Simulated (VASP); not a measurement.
VMoS4:

```
CELL_PARAMETERS angstrom
3.18816 0.00000 0.00000
-1.59408 2.76102 0.00000
0.00000 0.00000 13.58030
ATOMIC_POSITIONS crystal
V 0.00000 0.00000 0.50000
Mo 0.00000 0.00000 0.00000
S 0.66667 0.33333 0.39213
S 0.66667 0.33333 0.88324
S 0.33333 0.66667 0.11676
S 0.33333 0.66667 0.60787
```

Base run:

| Quantity | Value |
| --- | --- |
| Program | VASP 6.6.1 |
| Functional | LDA |
| Potentials or basis | VASP PAW LDA potentials, release 64 (V_sv, Mo_sv, S) |
| Cutoff | 520 eV |
| k mesh | 12 × 12 × 4 |
| Occupations | gaussian, width 0.1 eV |
| Spin | no spin polarisation |

Its results: band gap on the k mesh zero (an odd number of electrons rules out a gap without spin polarisation); pressure -6.4 GPa; largest force 0.494 eV/Å.

Question: The run is repeated on the same cell with these changes: functional from LDA to PBE; potentials or basis from VASP PAW LDA potentials, release 64 (V_sv, Mo_sv, S) to VASP PAW PBE potentials, release 64 (V_sv, Mo_sv, S). What comes out?

Answer: Band gap on the k mesh zero (an odd number of electrons rules out a gap without spin polarisation); pressure -0.1 GPa; largest force 0.007 eV/Å.

Caveats: the run has no spin polarisation; the cell stands under tension (at least some runs); this functional lacks dispersion, which binds the layers, so the pressure and a relaxed spacing across them are unreliable (at least some runs).

Wall-clock times with 6 atoms in the input: PBE single point, 2.1 min; LDA single point, 2.3 min. They ran on one MPI rank of Intel Xeon 6975P-C (Granite Rapids). Launch command: `mpirun -np 1 vasp_std > vasp.out`. Each time covers all that its run computed. The hosts were shared, so the times are rough.
